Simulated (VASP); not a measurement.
# Si (Fd-3m) in VASP: further runs, part 2 of 3

VASP 6.6.1. Earlier steps stand in the parts before.

### Step 3. Single point, PBE-based screened hybrid with 50 % exact exchange

File POSCAR:

```
Si
1.0
    0.0000000000      2.7221197381      2.7221197381
    2.7221197381      0.0000000000      2.7221197381
    2.7221197381      2.7221197381      0.0000000000
Si
2
Direct
    0.2500000000      0.2500000000      0.2500000000
    0.0000000000      0.0000000000      0.0000000000
```

File INCAR.step1:

```
SYSTEM = Si
ALGO = Normal ; EDIFF = 1E-5
ENCUT = 400 ; GGA = PE
GGA_COMPAT = .False. ; ISIF = 2
ISMEAR = 0 ; LASPH = .True.
LCHARG = .False. ; LREAL = .False.
LWAVE = .True. ; NBANDS = 11
NELM = 120 ; PREC = Accurate
SIGMA = 0.01
```

File INCAR.step2:

```
SYSTEM = Si
AEXX = 0.5 ; ALGO = Normal
EDIFF = 1E-6 ; ENCUT = 400
GGA = PE ; GGA_COMPAT = .False.
HFSCREEN = 0.3 ; ISIF = 2
ISMEAR = 0 ; ISTART = 1
LASPH = .True. ; LCHARG = .False.
LHFCALC = .True. ; LREAL = .False.
LWAVE = .False. ; NBANDS = 11
NELM = 120 ; PREC = Accurate
PRECFOCK = Normal ; SIGMA = 0.01
```

File KPOINTS:

```
k-points
0
Gamma
  4 4 4
  0 0 0
```

Potentials or basis: VASP PAW PBE potentials, release 64 (Si).

Command:

```
$ cat potpaw_PBE.64/Si/POTCAR > POTCAR
$ cp INCAR.step1 INCAR
$ mpirun -np 1 vasp_std > vasp.out
$ cp INCAR.step2 INCAR
$ mpirun -np 1 vasp_std > vasp.out
```

OUTCAR:

```text
SYSTEM = Si
   AEXX = 0.5
   EDIFF = 1E-6
   ENCUT = 400
   GGA = PE
   HFSCREEN = 0.3
   ISIF = 2
   ISMEAR = 0
   ISTART = 1
   LASPH = .True.
   LHFCALC = .True.
   LREAL = .False.
   NELM = 120
   PREC = Accurate
   PRECFOCK = Normal

 ion  position               nearest neighbor table
   1  0.250  0.250  0.250-   2 2.36   2 2.36   2 2.36   2 2.36
   2  0.000  0.000  0.000-   1 2.36   1 2.36   1 2.36   1 2.36

  LATTYP: Found a face centered cubic cell.
 ALAT       =     5.4442394762

  Lattice vectors:

 A1 = (   0.0000000000,   2.7221197381,   2.7221197381)
 A2 = (   2.7221197381,   0.0000000000,   2.7221197381)
 A3 = (   2.7221197381,   2.7221197381,   0.0000000000)

Analysis of symmetry for initial positions (statically):
=====================================================================
 Subroutine PRICEL returns:
 Original cell was already a primitive cell.

 Routine SETGRP: Setting up the symmetry group for a
 face centered cubic supercell.

 Subroutine GETGRP returns: Found 48 space group operations
 (whereof 24 operations were pure point group operations)
 out of a pool of 48 trial point group operations.

The static configuration has the point symmetry T_d .
 The point group associated with its full space group is O_h .

Analysis of symmetry for dynamics (positions and initial velocities):
=====================================================================
 Subroutine PRICEL returns:
 Original cell was already a primitive cell.

 Routine SETGRP: Setting up the symmetry group for a
 face centered cubic supercell.

 Subroutine GETGRP returns: Found 48 space group operations
 (whereof 24 operations were pure point group operations)
 out of a pool of 48 trial point group operations.

The dynamic configuration has the point symmetry T_d .
 The point group associated with its full space group is O_h .

 Subroutine INISYM returns: Found 48 space group operations
 (whereof 24 operations are pure point group operations),
 and found     1 'primitive' translations

----------------------------------------------------------------------------------------

                                     Primitive cell

  volume of cell :      40.3415

  direct lattice vectors                    reciprocal lattice vectors
     0.000000000  2.722119738  2.722119738    -0.183680384  0.183680384  0.183680384
     2.722119738  0.000000000  2.722119738     0.183680384 -0.183680384  0.183680384
     2.722119738  2.722119738  0.000000000     0.183680384  0.183680384 -0.183680384

  length of vectors
     3.849658652  3.849658652  3.849658652     0.318143758  0.318143758  0.318143758

  position of ions in fractional coordinates (direct lattice)
     0.250000000  0.250000000  0.250000000
     0.000000000  0.000000000  0.000000000

  ion indices of the primitive-cell ions
   primitive index   ion index
                 1           1
[... 36 lines left out ...]
  0.500000  0.500000  0.000000      3.000000
 -0.250000  0.500000  0.250000      6.000000
   k-points           NKPTS =      8   k-points in BZ     NKDIM =     64   number of bands    NBANDS=     11
   number of dos      NEDOS =    301   number of ions     NIONS =      2
   total plane-waves  NPLWV =  21952
   dimension x,y,z NGX =    28 NGY =   28 NGZ =   28
   dimension x,y,z NGXF=    56 NGYF=   56 NGZF=   56
   ions per type =               2
   NGX,Y,Z   is equivalent  to a cutoff of  12.09, 12.09, 12.09 a.u.
   NGXF,Y,Z  is equivalent  to a cutoff of  24.18, 24.18, 24.18 a.u.
 SYSTEM =  Si
   PREC   = accura    normal or accurate (medium, high low for compatibility)
   ISTART =      1    job   : 0-new  1-cont  2-samecut
   ICHARG =      0    charge: 1-file 2-atom 10-const
   ISPIN  =      1    spin polarized calculation?
   LNONCOLLINEAR =      F non collinear calculations
   LSORBIT =      F    spin-orbit coupling
   LASPH  =      T    aspherical Exc in radial PAW
   ENCUT  =  400.0 eV  29.40 Ry    5.42 a.u.   6.28  6.28  6.28*2*pi/ulx,y,z
   NELM   =    120;   NELMIN=  2; NELMDL=  0     # of ELM steps
   EDIFF  = 0.1E-05   stopping-criterion for ELM
   LREAL  =      F    real-space projection
   EDIFFG = 0.1E-04   stopping-criterion for IOM
   NSW    =      0    number of steps for IOM
   IBRION =     -1    ionic relax: 0-MD 1-quasi-New 2-CG
   NFREE  =      0    steps in history (QN), initial steepest desc. (CG)
   ISIF   =      2    stress and relaxation
   ISYM   =      3    0-nonsym 1-usesym 2-fastsym
   POTIM  = 0.5000    time-step for ionic-motion
   TEBEG  =    0.0;   TEEND  =   0.0 temperature during run
   PSTRESS=    0.0 pullay stress
   NELECT =       8.0000    total number of electrons
   NUPDOWN=      -1.0000    fix difference up-down
   EMIN   =  10.00;   EMAX   =-10.00  energy-range for DOS
   EFERMI =   0.00;   METHOD = LEGACY
   ISMEAR =     0;   SIGMA  =   0.01  broadening in eV -4-tet -1-fermi 0-gaus
   EFERMI_NEDOS =   21; number of points for ismear=-14 and -15
   IALGO  =     38    algorithm
   IMIX   =      1    mixing-type and parameters
     AMIX     =   0.40;   BMIX     =  1.00
     AMIX_MAG =   1.60;   BMIX_MAG =  1.00
  volume/ion in A,a.u.               =      20.17       136.12
  Fermi-wavevector in a.u.,A,eV,Ry     =   0.954672  1.804069 12.400336  0.911399
  Thomas-Fermi vector in A             =   2.083440
   LORBIT       =      0    0 simple, 1 ext, 2 COOP (PROOUT), +10 PAW based schemes
   GGA     = PE    functional components
   LHFCALC =     T    Hartree Fock is set to
   PRECFOCK=normal    Normal, Fast or Accurate (Low or Medium for compatibility)
   ENCUT4O =  -1.0   cutoff for four orbital integrals eV
   NKREDX  =     1    reduce k-point grid by
   NKREDY  =     1    reduce k-point grid by
   NKREDZ  =     1    reduce k-point grid by
   AEXX    =    0.5000 exact exchange contribution
   HFSCREEN=    0.3000 screening length (either q_TF or 0.3 A-1)
   HFSCREENC=   0.3000 screening length for correlation (either q_TF or 0.3 A-1)
   ENCUTFOCK=  -1.0 apply spherical cutoff to Coloumb kernel
   IVDW    =     0    specifies the selected vdW correction
   LEPSILON=     F    determine dielectric tensor
   LRPA    =     F    only Hartree local field effects (RPA)
 non-spin polarized calculation
 Gauss-broadening in eV      SIGMA  =   0.01
  energy-cutoff  :      400.00
  volume of cell :       40.34
 maximum number of plane-waves:       754
 NGX is ok and might be reduce to    28

 number of electron       8.0000000 magnetization

 Free energy of the ion-electron system (eV)
  ---------------------------------------------------
  ext. energy  EPLUGINS =         0.00000000
  ---------------------------------------------------
  free energy    TOTEN  =       -13.44821985 eV

  energy without entropy =      -13.44821985  energy(sigma->0) =      -13.44821985

 E-fermi :   5.2260     XC(G=0):  -6.5371

 val. band max:        5.1681554503   @ k =   0.0000   0.0000   0.0000
 cond. band min:       6.8487472603   @ k =   0.5000   0.5000   0.0000
 fundamental gap:      1.6805918100
 Fermi energy:         5.2260285919

 k-point     1 :       0.0000    0.0000    0.0000
  band No.  band energies     occupation
      1      -9.0503      2.00000
      2       5.1682      2.00000
      3       5.1682      2.00000
      4       5.1682      2.00000
      5       8.9974      0.00000
      6       8.9974      0.00000
      7       8.9974      0.00000
      8      10.0959      0.00000
      9      14.4840      0.00000
     10      14.6490      0.00000
     11      14.6490      0.00000
[... 85 lines left out ...]
 k-point     8 :      -0.2500    0.5000    0.2500
  band No.  band energies     occupation
      1      -3.8522      2.00000
      2      -3.8522      2.00000
      3       0.8604      2.00000
      4       0.8604      2.00000
      5      10.6773      0.00000
      6      10.6773      0.00000
      7      11.7523      0.00000
      8      11.7523      0.00000
      9      17.9288      0.00000
     10      17.9288      0.00000
     11      20.4767      0.00000

------------------------ aborting loop because EDIFF is reached ----------------------------------------

  FORCE on cell =-STRESS in cart. coord.  units (eV):
  Direction    XX          YY          ZZ          XY          YZ          ZX
  --------------------------------------------------------------------------------------
  -------------------------------------------------------------------------------------
  Total       -0.3283034     -0.3283034     -0.3283034     -0.0000000     -0.0000000      0.0000000
  in kB      -13.0387016    -13.0387016    -13.0387016     -0.0000000     -0.0000000      0.0000000
  external PRESSURE =     -13.0387016 kB  Pullay stress =       0.0000000 kB

 VOLUME and BASIS-vectors are now :
 -----------------------------------------------------------------------------
  energy-cutoff  :      400.00
  volume of cell :       40.34
      direct lattice vectors                 reciprocal lattice vectors
     0.000000000  2.722119738  2.722119738    -0.183680384  0.183680384  0.183680384
     2.722119738  0.000000000  2.722119738     0.183680384 -0.183680384  0.183680384
     2.722119738  2.722119738  0.000000000     0.183680384  0.183680384 -0.183680384

 POSITION                                       TOTAL-FORCE (eV/Angst)
 -----------------------------------------------------------------------------------
      1.36106      1.36106      1.36106        -0.000000     -0.000000     -0.000000
      0.00000      0.00000      0.00000         0.000000      0.000000      0.000000
 -----------------------------------------------------------------------------------
    total drift:                                0.000000      0.000000      0.000000

  FREE ENERGIE OF THE ION-ELECTRON SYSTEM (eV)
  ---------------------------------------------------
  free  energy   TOTEN  =       -13.4482198528 eV

  energy  without entropy=      -13.4482198528  energy(sigma->0) =      -13.44821985
```

It took 92 s on 1 thread of AMD EPYC (Zen 3), shared host; peak memory 0.21 GiB.

Results:

```
Free energy            : -13.4482 eV
Pressure               : -1.3 GPa
Band gap on the k mesh : 1.68 eV (least direct gap 3.83 eV)
```

Caveat: the k points lie up to 0.50 Å⁻¹ apart; the PAW data sets were made with another functional, which shifts forces and pressure a little.

### Step 4. Single point, r2SCAN

POSCAR is that of step 3.

File INCAR.step1:

```
PREC = Accurate ; ENCUT = 550
ISMEAR = 0 ; SIGMA = 0.01
LREAL = F ; LASPH = T
NELM = 120 ; NBANDS = 11
GGA = PE ; ALGO = Normal
EDIFF = 1E-5 ; LWAVE = T
LCHARG = F ; GGA_COMPAT = F
```

File INCAR.step2:

```
PREC = Accurate ; ENCUT = 550
EDIFF = 1E-6 ; ISMEAR = 0
SIGMA = 0.01 ; LREAL = F
LASPH = T ; NELM = 120
ALGO = Normal ; ISIF = 2
LWAVE = F ; LCHARG = F
METAGGA = R2SCAN ; LMIXTAU = T
NBANDS = 11 ; ISTART = 1
GGA_COMPAT = F
```

File KPOINTS:

```
Automatic mesh
0
Gamma
  3 3 3
```

Command:

```
$ cat potpaw_PBE.64/Si/POTCAR > POTCAR
$ cp INCAR.step1 INCAR
$ mpirun -np 1 vasp_std > vasp.out
$ cp INCAR.step2 INCAR
$ mpirun -np 1 vasp_std > vasp.out
```

It took 12 s on 1 thread of Intel Xeon 8481C, shared host; peak memory 0.16 GiB.

The run converged. Its results:

```
Free energy            : -16.9480 eV
Pressure               : 1.7 GPa
Band gap on the k mesh : 0.90 eV (least direct gap 2.73 eV)
```

Levels at points of the mesh, in eV from the valence-band top:
```tsv
k point	band 1	band 2	band 3	band 4	band 5	band 6	band 7	band 8
(0.00, 0.00, 0.00)	-12.47	0.00	0.00	0.00	2.73	2.73	2.73	3.92
```

Caveat: the k points lie up to 0.67 Å⁻¹ apart; the PAW data sets were made with another functional, which shifts forces and pressure a little; an odd mesh through Γ misses points on the zone boundary, where band edges can lie.

### Step 5. Single point, r2SCAN

POSCAR is that of step 4.

File INCAR.step1:

```
SYSTEM = Si
PREC = Accurate
ENCUT = 550
ISMEAR = 0
SIGMA = 0.01
LREAL = .False.
LASPH = .True.
NELM = 120
NBANDS = 11
GGA = PE
ALGO = Normal
EDIFF = 1E-5
LWAVE = .True.
LCHARG = .False.
GGA_COMPAT = .False.
```

File INCAR.step2:

```
SYSTEM = Si
PREC = Accurate
ENCUT = 550
EDIFF = 1E-6
ISMEAR = 0
SIGMA = 0.01
LREAL = .False.
LASPH = .True.
NELM = 120
ALGO = Normal
ISIF = 2
LWAVE = .False.
LCHARG = .False.
METAGGA = R2SCAN
LMIXTAU = .True.
NBANDS = 11
ISTART = 1
GGA_COMPAT = .False.
```

File KPOINTS:

```
Automatic mesh
0
Gamma
  4 4 4
  0 0 0
```

Command:

```
$ cat potpaw_PBE.64/Si/POTCAR > POTCAR
$ cp INCAR.step1 INCAR
$ mpirun -np 1 vasp_std > vasp.out
$ cp INCAR.step2 INCAR
$ mpirun -np 1 vasp_std > vasp.out
```

It took 21 s on 1 thread of Intel Xeon 8481C, shared host; peak memory 0.16 GiB.

Results (log left out):

- Free energy: -17.3720 eV
- Pressure: 0.4 GPa
- Band gap on the k mesh: 0.92 eV (least direct gap 2.75 eV)

Levels at points of the mesh, in eV from the valence-band top:
```csv
k point,band 1,band 2,band 3,band 4,band 5,band 6,band 7,band 8
"(0.00, 0.00, 0.00)",-12.47,0.00,0.00,0.00,2.75,2.75,2.75,3.90
"(0.50, 0.00, 0.00)",-10.04,-7.24,-1.27,-1.27,1.85,3.58,3.58,8.30
"(0.50, 0.50, 0.00)",-8.13,-8.13,-3.00,-3.00,0.92,0.92,10.81,10.81
```

Caveat: the k points lie up to 0.50 Å⁻¹ apart; the PAW data sets were made with another functional, which shifts forces and pressure a little.

(Part 2 of 3 ends here.)
